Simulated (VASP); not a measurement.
# C4N (Pm-3m) in VASP: notebook

The runs below take C4N through single point, relaxation of cell and atoms, with PBE+D3(BJ).

Program: VASP 6.6.1. These are calculated values, not measurements. Logs are shortened: lines on timing, memory, paths and dates and some standing lists are left out, and cuts for length are marked.

**1. The cell of the first run**

The structure is cubic, space group Pm-3m (No. 221). Conventional cell: a = 3.316 Å, b = 3.316 Å, c = 3.316 Å, α = 90.00°, β = 90.00°, γ = 90.00°. Within 2.2 Å of C (site symmetry 4/mmm) lie 2 N at 1.66 Å. C (site symmetry m-3m) has 12 C at 2.34 Å and 8 N at 2.87 Å within 3.1 Å. Within 2.2 Å of N (site symmetry m-3m) lie 6 C at 1.66 Å.

The cell was generated, and may not be a known phase.

**2. Single point, PBE+D3(BJ)**

Input file INCAR:

```
PREC = Accurate
ENCUT = 600
EDIFF = 1E-6
ISMEAR = 0
SIGMA = 0.1
LREAL = F
LASPH = T
NELM = 120
ALGO = Normal
ISIF = 2
LWAVE = F
LCHARG = T
GGA = PE
IVDW = 12
LELF = T
LVHAR = T
NBANDS = 18
GGA_COMPAT = F
```

Input file KPOINTS:

```
regular mesh
0
Gamma
  12 12 12
```

Input file POSCAR:

```
C4N
1.0
    3.3158085518      0.0000000000      0.0000000000
    0.0000000000      3.3158085518      0.0000000000
    0.0000000000      0.0000000000      3.3158085518
C N
4 1
Direct
    0.0000000000      0.5000000000      0.5000000000
    0.5000000000      0.5000000000      0.0000000000
    0.5000000000      0.0000000000      0.5000000000
    0.0000000000      0.0000000000      0.0000000000
    0.5000000000      0.5000000000      0.5000000000
```

Potentials or basis: VASP PAW PBE potentials, release 64 (C, N).

Command:

```sh
cat potpaw_PBE.64/C/POTCAR potpaw_PBE.64/N/POTCAR > POTCAR
mpirun -np 1 vasp_std > vasp.out
```

OUTCAR:

```text
PREC = Accurate
   ENCUT = 600
   EDIFF = 1E-6
   ISMEAR = 0
   LREAL = F
   LASPH = T
   NELM = 120
   ISIF = 2
   GGA = PE
   IVDW = 12
 IVDW          = 12

 ion  position               nearest neighbor table
   1  0.000  0.500  0.500-   5 1.66   5 1.66
   2  0.500  0.500  0.000-   5 1.66   5 1.66
   3  0.500  0.000  0.500-   5 1.66   5 1.66
   4  0.000  0.000  0.000-
   5  0.500  0.500  0.500-   1 1.66   2 1.66   3 1.66   2 1.66   3 1.66   1 1.66

  LATTYP: Found a simple cubic cell.
 ALAT       =     3.3158085518

  Lattice vectors:

 A1 = (   3.3158085518,   0.0000000000,   0.0000000000)
 A2 = (   0.0000000000,   3.3158085518,   0.0000000000)
 A3 = (   0.0000000000,   0.0000000000,   3.3158085518)

Analysis of symmetry for initial positions (statically):
=====================================================================
 Subroutine PRICEL returns:
 Original cell was already a primitive cell.

 Routine SETGRP: Setting up the symmetry group for a
 simple cubic supercell.

 Subroutine GETGRP returns: Found 48 space group operations
 (whereof 48 operations were pure point group operations)
 out of a pool of 48 trial point group operations.

The static configuration has the point symmetry O_h .

Analysis of symmetry for dynamics (positions and initial velocities):
=====================================================================
 Subroutine PRICEL returns:
 Original cell was already a primitive cell.

 Routine SETGRP: Setting up the symmetry group for a
 simple cubic supercell.

 Subroutine GETGRP returns: Found 48 space group operations
 (whereof 48 operations were pure point group operations)
 out of a pool of 48 trial point group operations.

The dynamic configuration has the point symmetry O_h .

 Subroutine INISYM returns: Found 48 space group operations
 (whereof 48 operations are pure point group operations),
 and found     1 'primitive' translations

----------------------------------------------------------------------------------------

                                     Primitive cell

  volume of cell :      36.4559

[... 90 lines left out ...]
   LSORBIT =      F    spin-orbit coupling
   LASPH  =      T    aspherical Exc in radial PAW
   ENCUT  =  600.0 eV  44.10 Ry    6.64 a.u.   6.62  6.62  6.62*2*pi/ulx,y,z
   NELM   =    120;   NELMIN=  2; NELMDL= -5     # of ELM steps
   EDIFF  = 0.1E-05   stopping-criterion for ELM
   LREAL  =      F    real-space projection
   EDIFFG = 0.1E-04   stopping-criterion for IOM
   NSW    =      0    number of steps for IOM
   IBRION =     -1    ionic relax: 0-MD 1-quasi-New 2-CG
   NFREE  =      0    steps in history (QN), initial steepest desc. (CG)
   ISIF   =      2    stress and relaxation
   ISYM   =      2    0-nonsym 1-usesym 2-fastsym
   POTIM  = 0.5000    time-step for ionic-motion
   TEBEG  =    0.0;   TEEND  =   0.0 temperature during run
   PSTRESS=    0.0 pullay stress
   NELECT =      21.0000    total number of electrons
   NUPDOWN=      -1.0000    fix difference up-down
   EMIN   =  10.00;   EMAX   =-10.00  energy-range for DOS
   EFERMI =   0.00;   METHOD = LEGACY
   ISMEAR =     0;   SIGMA  =   0.10  broadening in eV -4-tet -1-fermi 0-gaus
   EFERMI_NEDOS =   21; number of points for ismear=-14 and -15
   IALGO  =     38    algorithm
   IMIX   =      4    mixing-type and parameters
     AMIX     =   0.40;   BMIX     =  1.00
     AMIX_MAG =   1.60;   BMIX_MAG =  1.00
  volume/ion in A,a.u.               =       7.29        49.20
  Fermi-wavevector in a.u.,A,eV,Ry     =   1.362151  2.574092 25.244990  1.855454
  Thomas-Fermi vector in A             =   2.488665
   LORBIT       =      0    0 simple, 1 ext, 2 COOP (PROOUT), +10 PAW based schemes
   GGA     = PE    functional components
   LHFCALC =     F    Hartree Fock is set to
   AEXX    =    0.0000 exact exchange contribution
   IVDW    =    12    specifies the selected vdW correction
   LEPSILON=     F    determine dielectric tensor
   LRPA    =     F    only Hartree local field effects (RPA)
 non-spin polarized calculation
 Gauss-broadening in eV      SIGMA  =   0.10
  energy-cutoff  :      600.00
  volume of cell :       36.46
 maximum number of plane-waves:      1240
 NGX is ok and might be reduce to    28
   NGX = 13   NGY = 13   NGZ = 13

 number of electron      20.9999999 magnetization

 Free energy of the ion-electron system (eV)
  ---------------------------------------------------
  ext. energy  EPLUGINS =         0.00000000
  ---------------------------------------------------
  free energy    TOTEN  =       -23.80271735 eV

  energy without entropy =      -23.79324461  energy(sigma->0) =      -23.79798098

 E-fermi :   7.3874     XC(G=0): -12.5401

 val. band max:        7.3838504660   @ k =   0.2500   0.0833   0.0000
 cond. band min:       7.3997883918   @ k =   0.4167   0.4167   0.1667
 fundamental gap:      0.0159379258
 Fermi energy:         7.3873614693

 k-point     1 :       0.0000    0.0000    0.0000
  band No.  band energies     occupation
      1     -14.6506      2.00000
      2      -3.4603      2.00000
      3      -3.4603      2.00000
      4      -3.4603      2.00000
      5      -3.3635      2.00000
      6       0.0012      2.00000
[... 481 lines left out ...]
      5      -2.4444      2.00000
      6       0.7895      2.00000
[... 10 lines left out ...]
     17      12.5576      0.00000
     18      13.7439      0.00000

 [... further k-points ...]

------------------------ aborting loop because EDIFF is reached ----------------------------------------

 Edisp (eV)   -1.07549

 E8    (eV) :    -0.3019

  FORCE on cell =-STRESS in cart. coord.  units (eV):
  Direction    XX          YY          ZZ          XY          YZ          ZX
  --------------------------------------------------------------------------------------
  -------------------------------------------------------------------------------------
  Total      -0.08669    -0.08669    -0.08669     0.00000    -0.00000     0.00000
  in kB      -3.80994    -3.80994    -3.80994     0.00000    -0.00000     0.00000
  external pressure =       -3.81 kB  Pullay stress =        0.00 kB

 VOLUME and BASIS-vectors are now :
 -----------------------------------------------------------------------------
  energy-cutoff  :      600.00
  volume of cell :       36.46
      direct lattice vectors                 reciprocal lattice vectors
     3.315808552  0.000000000  0.000000000     0.301585566  0.000000000  0.000000000
     0.000000000  3.315808552  0.000000000     0.000000000  0.301585566  0.000000000
     0.000000000  0.000000000  3.315808552     0.000000000  0.000000000  0.301585566

 POSITION                                       TOTAL-FORCE (eV/Angst)
 -----------------------------------------------------------------------------------
      0.00000      1.65790      1.65790         0.000000      0.000000      0.000000
      1.65790      1.65790      0.00000         0.000000      0.000000      0.000000
      1.65790      0.00000      1.65790         0.000000      0.000000      0.000000
      0.00000      0.00000      0.00000         0.000000      0.000000      0.000000
      1.65790      1.65790      1.65790         0.000000      0.000000      0.000000
 -----------------------------------------------------------------------------------
    total drift:                                0.000000      0.000000      0.000000

  FREE ENERGIE OF THE ION-ELECTRON SYSTEM (eV)
  ---------------------------------------------------
  free  energy   TOTEN  =       -24.8782060330 eV

  energy  without entropy=      -24.8687332987  energy(sigma->0) =      -24.87346967
```

OSZICAR:

```text
N       E                     dE             d eps       ncg     rms          rms(c)
DAV:   1     0.583060247679E+02    0.58306E+02   -0.11942E+04  3024   0.123E+03
DAV:   2    -0.202740273918E+02   -0.78580E+02   -0.75150E+02  4096   0.219E+02
DAV:   3    -0.237890290242E+02   -0.35150E+01   -0.34411E+01  3660   0.422E+01
DAV:   4    -0.238355882513E+02   -0.46559E-01   -0.46393E-01  4066   0.479E+00
DAV:   5    -0.238360358732E+02   -0.44762E-03   -0.44745E-03  3582   0.468E-01    0.392E+00
DAV:   6    -0.237954260305E+02    0.40610E-01   -0.32793E-01  4048   0.380E+00    0.229E+00
DAV:   7    -0.237987656497E+02   -0.33396E-02   -0.28670E-02  3842   0.125E+00    0.138E+00
DAV:   8    -0.238029888504E+02   -0.42232E-02   -0.78056E-03  3390   0.695E-01    0.153E-01
DAV:   9    -0.238027068678E+02    0.28198E-03   -0.71035E-04  3548   0.181E-01    0.636E-02
DAV:  10    -0.238027224400E+02   -0.15572E-04   -0.29467E-04  3964   0.115E-01    0.218E-02
DAV:  11    -0.238027185961E+02    0.38439E-05   -0.15587E-05  3804   0.306E-02    0.113E-02
DAV:  12    -0.238027175015E+02    0.10947E-05   -0.52113E-06  3170   0.146E-02    0.429E-03
DAV:  13    -0.238027173465E+02    0.15500E-06   -0.38753E-07  1710   0.479E-03
   1 F= -.24878206E+02 E0= -.24873470E+02  d E =-.947273E-02
```

stdout:

```text
POSCAR found type information on POSCAR C N
 POSCAR found :  2 types and       5 ions
 scaLAPACK will be used
 LDA part: xc-table for (Slater+PW92), standard interpolation
 POSCAR, INCAR and KPOINTS ok, starting setup
 FFT: planning ... GRIDC
 FFT: planning ... GRID_SOFT
 FFT: planning ... GRID
 WAVECAR not read
 entering main loop
```

Wall time 47 s (1 thread of Intel Xeon 8481C, shared host); peak memory 0.2 GiB.

Results:

- Free energy: -24.8782 eV
- Pressure: -0.4 GPa
- Band gap on the k mesh: zero (an odd number of electrons rules out a gap without spin polarisation)
- Dispersion energy per atom: -0.215 eV

Caveat: an odd number of electrons without spin polarisation forces a metal; a magnetic or distorted state may lie lower.

**3. Relaxation of cell and atoms, PBE+D3(BJ)**

This run uses another cell than the first one, of 7.26 Å³/atom.

Input file INCAR:

```
SYSTEM = C4N
PREC = Accurate ; ENCUT = 600
EDIFF = 1E-7 ; ISMEAR = 0
SIGMA = 0.1 ; LREAL = .False.
LASPH = .True. ; NELM = 120
ALGO = Normal ; ISIF = 3
LWAVE = .False. ; LCHARG = .False.
GGA = PE ; IVDW = 12
IBRION = 2 ; NSW = 90
EDIFFG = -0.04 ; GGA_COMPAT = .False.
NELMIN = 4
```

Input file KPOINTS:

```
Automatic mesh
0
Gamma
  6 6 6
  0 0 0
```

POSCAR: that of step 2 with these lines changed.

```diff
@@ -2,5 +2,5 @@
 1.0
-    3.3158085518      0.0000000000      0.0000000000
-    0.0000000000      3.3158085518      0.0000000000
-    0.0000000000      0.0000000000      3.3158085518
+    3.3104450885      0.0000000000      0.0000000000
+    0.0000000000      3.3104450885      0.0000000000
+    0.0000000000      0.0000000000      3.3104450885
 C N
```

Potentials or basis: VASP PAW PBE potentials, release 64 (C, N).

Command:

```sh
cat potpaw_PBE.64/C/POTCAR potpaw_PBE.64/N/POTCAR > POTCAR
mpirun -np 1 vasp_std > vasp.out
```

It took 33 s on 1 thread of Intel Xeon 8481C, shared host; peak memory 0.17 GiB.

It converged, with:

- Free energy: -24.9848 eV
- Relaxed volume: 7.45 Å³/atom
- Relaxed cell: a = 3.340 Å, b = 3.340 Å, c = 3.340 Å, α = 90.00°, β = 90.00°, γ = 90.00°
- Space group after relaxing (to 0.1 Å): Pm-3m (No. 221)
- Energy gained by relaxing: 1.8 meV/atom
- Ionic steps: 2
- Pressure after relaxing: -0.7 GPa
- Band gap on the k mesh: zero (an odd number of electrons rules out a gap without spin polarisation)
- Dispersion energy per atom: -0.212 eV

Step by step:
| step | energy change (eV) | largest force (eV/Å) | pressure (GPa) | volume (Å³) |
| --- | --- | --- | --- | --- |
| 1 | 0.0000 | 0.0000 | 4.04 | 36.28 |
| 2 | -0.0092 | 0.0000 | -0.67 | 37.25 |

Final structure:
```cif
data_structure
_symmetry_space_group_name_H-M 'P 1'
_symmetry_Int_Tables_number 1
_cell_length_a 3.3397
_cell_length_b 3.3397
_cell_length_c 3.3397
_cell_angle_alpha 90.000
_cell_angle_beta 90.000
_cell_angle_gamma 90.000
_cell_volume 37.25
loop_
_atom_site_label
_atom_site_type_symbol
_atom_site_fract_x
_atom_site_fract_y
_atom_site_fract_z
_atom_site_occupancy
C1 C 0.00000 0.50000 0.50000 1
C2 C 0.50000 0.50000 0.00000 1
C3 C 0.50000 0.00000 0.50000 1
C4 C 0.00000 0.00000 0.00000 1
N1 N 0.50000 0.50000 0.50000 1
```

Levels at points of the mesh, in eV from the Fermi level:
| k point | band 8 | band 9 | band 10 | band 11 | band 12 | band 13 |
| --- | --- | --- | --- | --- | --- | --- |
| (0.00, 0.00, 0.00) | -1.63 | -1.63 | -1.63 | -1.03 | 1.40 | 1.40 |
| (0.50, 0.00, 0.00) | -2.87 | -2.87 | -0.47 | 1.25 | 1.25 | 1.93 |
| (0.50, 0.50, 0.00) | -2.35 | -1.38 | -0.82 | -0.82 | 0.09 | 2.20 |
| (0.50, 0.50, 0.50) | -7.06 | 2.48 | 2.48 | 2.84 | 2.84 | 2.84 |

Caveat: an odd number of electrons without spin polarisation forces a metal; a magnetic or distorted state may lie lower.

The gap in the log of VASP goes by the Fermi energy; the results here count the filled bands.